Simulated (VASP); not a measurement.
# HgTe (C2/c) in VASP: notebook

HgTe is run at these levels: PBE; tasks: single point.

Program: VASP 6.6.1. These are calculated values, not measurements. Logs are shortened: lines on timing, memory, paths and dates and some standing lists are left out, and cuts for length are marked.

## (1) The cell of the first run

Symmetry: C2/c, No. 15, monoclinic system. The conventional cell has a = 5.933 Å, b = 6.957 Å, c = 5.879 Å, α = 90.00°, β = 91.29°, γ = 90.00°. Within 3.9 Å of Hg (site symmetry 2) lie 5 Te at 3.00 to 3.05 Å and 2 Hg at 3.76 Å. Within 3.9 Å of Te (site symmetry 2) lie 5 Hg at 3.00 to 3.05 Å.

## (2) Single point, PBE (strain +0.0225 x Voigt [0, 0, 0, 0, 1, 0])

INCAR reads:

```
PREC = Accurate
ENCUT = 520
EDIFF = 1E-6
ISMEAR = 0
SIGMA = 0.15
LREAL = False
LASPH = True
NELM = 60
ALGO = Normal
ISIF = 2
LWAVE = False
LCHARG = True
GGA = PE
LELF = True
LVHAR = True
NBANDS = 26
```

KPOINTS reads:

```
Automatic mesh
0
Gamma
  10 10 8
```

POSCAR reads:

```
HgTe
1.0
    2.9664296394     -3.4783879297      0.0333723334
    2.9664296394      3.4783879297      0.0333723334
    0.0661294894      0.0000000000      5.8781768394
Hg Te
2 2
Direct
    0.3319444959      0.6680555041      0.7500000000
    0.6680555041      0.3319444959      0.2500000000
    0.7707545029      0.2292454971      0.7500000000
    0.2292454971      0.7707545029      0.2500000000
```

Potentials or basis: VASP PAW PBE potentials, release 64 (Hg, Te).

Started as:

```
> cat potpaw_PBE.64/Hg/POTCAR potpaw_PBE.64/Te/POTCAR > POTCAR
> mpirun -np 1 vasp_std > vasp.out
```

OUTCAR:

```text
PREC = Accurate
   ENCUT = 520
   EDIFF = 1E-6
   ISMEAR = 0
   LREAL = False
   LASPH = True
   NELM = 60
   ISIF = 2
   GGA = PE

 ion  position               nearest neighbor table
   1  0.332  0.668  0.750-   3 3.00   3 3.00   4 3.02   4 3.02   3 3.05   2 3.76   2 3.76
   2  0.668  0.332  0.250-   4 3.00   4 3.00   3 3.02   3 3.02   4 3.05   1 3.76   1 3.76
   3  0.771  0.229  0.750-   1 3.00   1 3.00   2 3.02   2 3.02   1 3.05
   4  0.229  0.771  0.250-   2 3.00   2 3.00   1 3.02   1 3.02   2 3.05

  LATTYP: Found a base centered monoclinic cell.
 ALAT       =     5.9332347057
 B/A-ratio  =     1.1725098036
 C/A-ratio  =     0.9907831221
 COS(beta)  =    -0.0224971527

  Lattice vectors:

 A1 = (  -2.9664296394,   3.4783879297,  -0.0333723334)
 A2 = (  -2.9664296394,  -3.4783879297,  -0.0333723334)
 A3 = (   0.0661294894,   0.0000000000,   5.8781768394)

Analysis of symmetry for initial positions (statically):
=====================================================================
 Subroutine PRICEL returns:
 Original cell was already a primitive cell.

 Routine SETGRP: Setting up the symmetry group for a
 base centered monoclinic supercell.

 Subroutine GETGRP returns: Found  4 space group operations
 (whereof  2 operations were pure point group operations)
 out of a pool of  4 trial point group operations.

The static configuration has the point symmetry S_2 .
 The point group associated with its full space group is C_2h.

Analysis of symmetry for dynamics (positions and initial velocities):
=====================================================================
 Subroutine PRICEL returns:
 Original cell was already a primitive cell.

 Routine SETGRP: Setting up the symmetry group for a
 base centered monoclinic supercell.

 Subroutine GETGRP returns: Found  4 space group operations
 (whereof  2 operations were pure point group operations)
 out of a pool of  4 trial point group operations.

The dynamic configuration has the point symmetry S_2 .
 The point group associated with its full space group is C_2h.

 Subroutine INISYM returns: Found  4 space group operations
 (whereof  2 operations are pure point group operations),
 and found     1 'primitive' translations

----------------------------------------------------------------------------------------

                                     Primitive cell

  volume of cell :     121.2913

  direct lattice vectors                    reciprocal lattice vectors
     2.966429639 -3.478387930  0.033372333     0.168574128 -0.143744749 -0.001896459
     2.966429639  3.478387930  0.033372333     0.168574128  0.143744749 -0.001896459
     0.066129489  0.000000000  5.878176839    -0.001914101  0.000000000  0.170142309

  length of vectors
     4.571651901  4.571651901  5.878548806     0.221547706  0.221547706  0.170153075

  position of ions in fractional coordinates (direct lattice)
     0.331944496  0.668055504  0.750000000
     0.668055504  0.331944496  0.250000000
     0.770754503  0.229245497  0.750000000
     0.229245497  0.770754503  0.250000000

  ion indices of the primitive-cell ions
   primitive index   ion index
                 1           1
                 2           2
                 3           3
                 4           4

----------------------------------------------------------------------------------------

 KPOINTS: Automatic mesh

Automatic generation of k-mesh.
 Grid dimensions read from file:
 generate k-points for:   10   10    8

 Generating k-lattice:

  Cartesian coordinates                     Fractional coordinates (reciprocal lattice)
     0.016857413 -0.014374475 -0.000189646     0.100000000 -0.000000000  0.000000000
     0.016857413  0.014374475 -0.000189646    -0.000000000  0.100000000  0.000000000
    -0.000239263  0.000000000  0.021267789     0.000000000  0.000000000  0.125000000

  Length of vectors
     0.022154771  0.022154771  0.021269134

  Shift w.r.t. Gamma in fractional coordinates (k-lattice)
     0.000000000  0.000000000  0.000000000

 Subroutine IBZKPT returns following result:
 ===========================================

 Found    227 irreducible k-points:

 Following reciprocal coordinates:
            Coordinates               Weight
  0.000000  0.000000  0.000000      1.000000
  0.100000  0.000000  0.000000      4.000000
  0.200000  0.000000  0.000000      4.000000
  0.300000  0.000000 -0.000000      4.000000
  0.400000  0.000000  0.000000      4.000000
  0.500000  0.000000 -0.000000      2.000000
[... 16 lines left out ...]
  0.300000  0.300000 -0.000000      2.000000
  0.400000  0.300000 -0.000000      4.000000
 [... further k-points ...]
   k-points           NKPTS =    227   k-points in BZ     NKDIM =    227   number of bands    NBANDS=     26
   number of dos      NEDOS =    301   number of ions     NIONS =      4
   total plane-waves  NPLWV =  62208
   dimension x,y,z NGX =    36 NGY =   36 NGZ =   48
   dimension x,y,z NGXF=    72 NGYF=   72 NGZF=   96
   ions per type =               2   2
   NGX,Y,Z   is equivalent  to a cutoff of  13.09, 13.09, 13.57 a.u.
   NGXF,Y,Z  is equivalent  to a cutoff of  26.18, 26.18, 27.15 a.u.
 SYSTEM =  unknown system
   PREC   = accura    normal or accurate (medium, high low for compatibility)
   ISTART =      0    job   : 0-new  1-cont  2-samecut
   ICHARG =      2    charge: 1-file 2-atom 10-const
   ISPIN  =      1    spin polarized calculation?
   LNONCOLLINEAR =      F non collinear calculations
   LSORBIT =      F    spin-orbit coupling
   LASPH  =      T    aspherical Exc in radial PAW
   ENCUT  =  520.0 eV  38.22 Ry    6.18 a.u.   8.50  8.50 10.93*2*pi/ulx,y,z
   NELM   =     60;   NELMIN=  2; NELMDL= -5     # of ELM steps
   EDIFF  = 0.1E-05   stopping-criterion for ELM
   LREAL  =      F    real-space projection
   EDIFFG = 0.1E-04   stopping-criterion for IOM
   NSW    =      0    number of steps for IOM
   IBRION =     -1    ionic relax: 0-MD 1-quasi-New 2-CG
   NFREE  =      0    steps in history (QN), initial steepest desc. (CG)
   ISIF   =      2    stress and relaxation
   ISYM   =      2    0-nonsym 1-usesym 2-fastsym
   POTIM  = 0.5000    time-step for ionic-motion
   TEBEG  =    0.0;   TEEND  =   0.0 temperature during run
   PSTRESS=    0.0 pullay stress
   NELECT =      36.0000    total number of electrons
   NUPDOWN=      -1.0000    fix difference up-down
   EMIN   =  10.00;   EMAX   =-10.00  energy-range for DOS
   EFERMI =   0.00;   METHOD = LEGACY
   ISMEAR =     0;   SIGMA  =   0.15  broadening in eV -4-tet -1-fermi 0-gaus
   EFERMI_NEDOS =   21; number of points for ismear=-14 and -15
   IALGO  =     38    algorithm
   IMIX   =      4    mixing-type and parameters
     AMIX     =   0.40;   BMIX     =  1.00
     AMIX_MAG =   1.60;   BMIX_MAG =  1.00
  volume/ion in A,a.u.               =      30.32       204.63
  Fermi-wavevector in a.u.,A,eV,Ry     =   1.092025  2.063627 16.225188  1.192518
  Thomas-Fermi vector in A             =   2.228282
   LORBIT       =      0    0 simple, 1 ext, 2 COOP (PROOUT), +10 PAW based schemes
   GGA     = PE    functional components
   LHFCALC =     F    Hartree Fock is set to
   AEXX    =    0.0000 exact exchange contribution
   IVDW    =     0    specifies the selected vdW correction
   LEPSILON=     F    determine dielectric tensor
   LRPA    =     F    only Hartree local field effects (RPA)
 non-spin polarized calculation
 Gauss-broadening in eV      SIGMA  =   0.15
  energy-cutoff  :      520.00
  volume of cell :      121.29
 maximum number of plane-waves:      3298
 NGX is ok and might be reduce to    36
   NGX = 17   NGY = 17   NGZ = 21

 number of electron      36.0000001 magnetization

 Free energy of the ion-electron system (eV)
  ---------------------------------------------------
  ext. energy  EPLUGINS =         0.00000000
  ---------------------------------------------------
  free energy    TOTEN  =        -6.64670533 eV

  energy without entropy =       -6.62838863  energy(sigma->0) =       -6.63754698

 E-fermi :   3.7257     XC(G=0):  -9.5202

 val. band max:        3.7179785653   @ k =  -0.3000  -0.3000   0.3750
 cond. band min:       3.7258667097   @ k =  -0.4000   0.3000   0.1250
 fundamental gap:      0.0078881444
 Fermi energy:         3.7256690252

 k-point     1 :       0.0000    0.0000    0.0000
  band No.  band energies     occupation
      1      -8.0241      2.00000
      2      -6.9874      2.00000
      3      -3.0226      2.00000
      4      -2.9021      2.00000
      5      -2.8910      2.00000
      6      -2.8756      2.00000
[... 18 lines left out ...]
     25      10.7372      0.00000
     26      11.1493      0.00000

 k-point     2 :       0.1000    0.0000    0.0000
  band No.  band energies     occupation
      1      -7.9776      2.00000
      2      -6.9771      2.00000
      3      -3.0477      2.00000
      4      -2.9498      2.00000
      5      -2.8947      2.00000
      6      -2.8613      2.00000
[... 18 lines left out ...]
     25      10.7324      0.00000
     26      11.3959      0.00000

 k-point     3 :       0.2000    0.0000    0.0000
  band No.  band energies     occupation
      1      -7.8439      2.00000
      2      -6.9579      2.00000
      3      -3.1063      2.00000
      4      -3.0135      2.00000
      5      -2.9099      2.00000
      6      -2.8625      2.00000
[... 18 lines left out ...]
     25      10.8517      0.00000
     26      11.0145      0.00000

 k-point     4 :       0.3000    0.0000   -0.0000
  band No.  band energies     occupation
      1      -7.6418      2.00000
      2      -6.9621      2.00000
      3      -3.1716      2.00000
      4      -3.0770      2.00000
      5      -2.9371      2.00000
      6      -2.8855      2.00000
[... 18 lines left out ...]
     25      10.6055      0.00000
     26      10.9373      0.00000

 k-point     5 :       0.4000    0.0000    0.0000
  band No.  band energies     occupation
      1      -7.4060      2.00000
      2      -7.0308      2.00000
      3      -3.2211      2.00000
      4      -3.1312      2.00000
      5      -2.9658      2.00000
      6      -2.9043      2.00000
[... 18 lines left out ...]
     25      10.0453      0.00000
     26      10.6202      0.00000

 k-point     6 :       0.5000    0.0000   -0.0000
  band No.  band energies     occupation
      1      -7.1884      2.00000
      2      -7.1830      2.00000
      3      -3.2396      2.00000
      4      -3.1554      2.00000
      5      -2.9778      2.00000
      6      -2.9443      2.00000
[... 427 lines left out ...]
 k-point    21 :      -0.3000    0.2000   -0.0000
  band No.  band energies     occupation
      1      -7.6659      2.00000
      2      -6.9729      2.00000
      3      -3.0610      2.00000
      4      -2.9233      2.00000
      5      -2.9100      2.00000
      6      -2.8848      2.00000
[... 18 lines left out ...]
     25       9.8540      0.00000
     26      11.6256      0.00000

 k-point    22 :      -0.2000    0.2000    0.0000
  band No.  band energies     occupation
      1      -7.7974      2.00000
      2      -6.9705      2.00000
      3      -3.0527      2.00000
      4      -2.9113      2.00000
      5      -2.8935      2.00000
      6      -2.8817      2.00000
[... 18 lines left out ...]
     25       9.8931      0.00000
     26      11.3901      0.00000

 k-point    23 :       0.3000    0.3000   -0.0000
  band No.  band energies     occupation
      1      -7.2546      2.00000
      2      -7.0776      2.00000
      3      -3.1427      2.00000
      4      -3.1141      2.00000
      5      -3.0023      2.00000
      6      -2.8393      2.00000
[... 18 lines left out ...]
     25      10.3791      0.00000
     26      10.5967      0.00000

 k-point    24 :       0.4000    0.3000   -0.0000
  band No.  band energies     occupation
      1      -7.1897      2.00000
      2      -7.1283      2.00000
      3      -3.0449      2.00000
      4      -3.0037      2.00000
      5      -2.9745      2.00000
      6      -2.8701      2.00000
[... 18 lines left out ...]
     25      10.8035      0.00000
     26      11.5078      0.00000

 [... further k-points ...]
[... 5 lines left out ...]
  --------------------------------------------------------------------------------------
  -------------------------------------------------------------------------------------
  Total        0.0839186      0.0161392      0.0712331      0.0000000      0.0000000     -0.2389706
  in kB        1.1085084      0.2131882      0.9409419      0.0000000      0.0000000     -3.1566413
  external PRESSURE =       0.7542128 kB  Pullay stress =       0.0000000 kB

 VOLUME and BASIS-vectors are now :
 -----------------------------------------------------------------------------
  energy-cutoff  :      520.00
  volume of cell :      121.29
      direct lattice vectors                 reciprocal lattice vectors
     2.966429639 -3.478387930  0.033372333     0.168574128 -0.143744749 -0.001896459
     2.966429639  3.478387930  0.033372333     0.168574128  0.143744749 -0.001896459
     0.066129489  0.000000000  5.878176839    -0.001914101  0.000000000  0.170142309

 POSITION                                       TOTAL-FORCE (eV/Angst)
 -----------------------------------------------------------------------------------
      3.01603      1.16912      4.44200        -0.000000     -0.000263     -0.000000
      2.98296     -1.16912      1.50292        -0.000000      0.000263     -0.000000
      3.01603     -1.88358      4.44200         0.000000     -0.008557      0.000000
      2.98296      1.88358      1.50292         0.000000      0.008557     -0.000000
 -----------------------------------------------------------------------------------
    total drift:                                0.000000      0.000000      0.000000

  FREE ENERGIE OF THE ION-ELECTRON SYSTEM (eV)
  ---------------------------------------------------
  free  energy   TOTEN  =        -6.6467053296 eV

  energy  without entropy=       -6.6283886330  energy(sigma->0) =       -6.63754698
```

Run time: 18 min. Hardware: 1 thread of AMD EPYC 7R13 (Zen 3), shared host; peak memory 0.67 GiB.

What came out:

```
Free energy            : -6.6467 eV
Pressure               : 0.1 GPa
Largest force          : 0.009 eV/Å
Band gap on the k mesh : zero (band 18 reaches 4.30 eV, above the bottom of band 19 at 2.17 eV)
```

Forces on the atoms (eV/Å):
```
Hg   0.000  0.000  0.000
Hg   0.000  0.000  0.000
Te   0.000 -0.009  0.000
Te   0.000  0.009  0.000
```

Stress tensor (GPa, compression positive):
```
 0.11  0.00 -0.32
 0.00  0.02  0.00
-0.32  0.00  0.09
```

Levels at points of the mesh, in eV from the Fermi level:
```
           k point  band 15  band 16  band 17  band 18  band 19  band 20  band 21  band 22
(0.00, 0.00, 0.00)    -2.50    -2.24    -0.89    -0.46    -0.42    -0.09     4.22     5.47
(0.50, 0.00, 0.00)    -2.43    -1.88    -0.65    -0.62     1.54     2.61     3.32     4.50
(0.50, 0.50, 0.00)    -2.24    -2.14    -1.81    -1.78    -1.56    -1.14     3.72     5.40
(0.00, 0.00, 0.50)    -1.74    -1.74    -0.97    -0.97     1.47     1.47     4.92     4.92
(0.50, 0.00, 0.50)    -0.78    -0.76     0.41     0.49     2.08     2.15     3.81     3.88
(0.50, 0.50, 0.50)    -2.85    -2.85    -2.77    -2.77     2.16     2.16     5.39     5.39
```

Caveat: the cell differs from its parent crystal (strain +0.0225 x Voigt [0, 0, 0, 0, 1, 0]); spin-orbit coupling is left out, which moves the levels of the heavy elements.

## (3) Single point, PBE (strain +0.0075 x Voigt [0, 0, 0, 0, 1, 0])

INCAR reads:

```
SYSTEM = HgTe
PREC = Accurate
ENCUT = 520
EDIFF = 1E-6
ISMEAR = 0
SIGMA = 0.15
LREAL = .False.
LASPH = .True.
NELM = 80
ALGO = Normal
ISIF = 2
LWAVE = .False.
LCHARG = .False.
GGA = PE
NBANDS = 26
```

KPOINTS reads:

```
Automatic mesh
0
Gamma
  10 10 8
  0 0 0
```

POSCAR reads:

```
HgTe
1.0
    2.9664296394     -3.4783879297      0.0111241111
    2.9664296394      3.4783879297      0.0111241111
    0.0220431631      0.0000000000      5.8781768394
Hg Te
2 2
Direct
    0.3319444959      0.6680555041      0.7500000000
    0.6680555041      0.3319444959      0.2500000000
    0.7707545029      0.2292454971      0.7500000000
    0.2292454971      0.7707545029      0.2500000000
```

Potentials or basis: VASP PAW PBE potentials, release 64 (Hg, Te).

Started as:

```
> cat potpaw_PBE.64/Hg/POTCAR potpaw_PBE.64/Te/POTCAR > POTCAR
> mpirun -np 1 vasp_std > vasp.out
```

It used 1300 s of CPU time on 1 thread of AMD EPYC 7R13 Processor (Zen 3), with other jobs on the host.

It converged, with:

- Free energy: -6.6491 eV
- Pressure: 0.1 GPa
- Largest force: 0.009 eV/Å
- Band gap on the k mesh: zero (band 18 reaches 4.27 eV, above the bottom of band 19 at 2.08 eV)

Forces on the atoms (eV/Å):
```
Hg   0.000  0.000  0.000
Hg   0.000  0.000  0.000
Te   0.000 -0.009  0.000
Te   0.000  0.009  0.000
```

Stress tensor (GPa, compression positive):
```
 0.10  0.00 -0.11
 0.00  0.02  0.00
-0.11  0.00  0.08
```

Levels at points of the mesh, in eV from the Fermi level:
```csv
k point,band 16,band 17,band 18,band 19,band 20,band 21
"(0.00, 0.00, 0.00)",-2.24,-0.87,-0.48,-0.42,-0.09,4.22
"(0.50, 0.00, 0.00)",-1.87,-0.65,-0.62,1.54,2.61,3.32
"(0.50, 0.50, 0.00)",-2.14,-1.78,-1.73,-1.64,-1.14,3.72
"(0.00, 0.00, 0.50)",-1.73,-0.97,-0.97,1.47,1.47,4.92
"(0.50, 0.00, 0.50)",-0.76,0.43,0.46,2.10,2.13,3.84
"(0.50, 0.50, 0.50)",-2.85,-2.77,-2.77,2.16,2.16,5.40
```

Caveat: the cell differs from its parent crystal (strain +0.0075 x Voigt [0, 0, 0, 0, 1, 0]); spin-orbit coupling is left out, which moves the levels of the heavy elements.
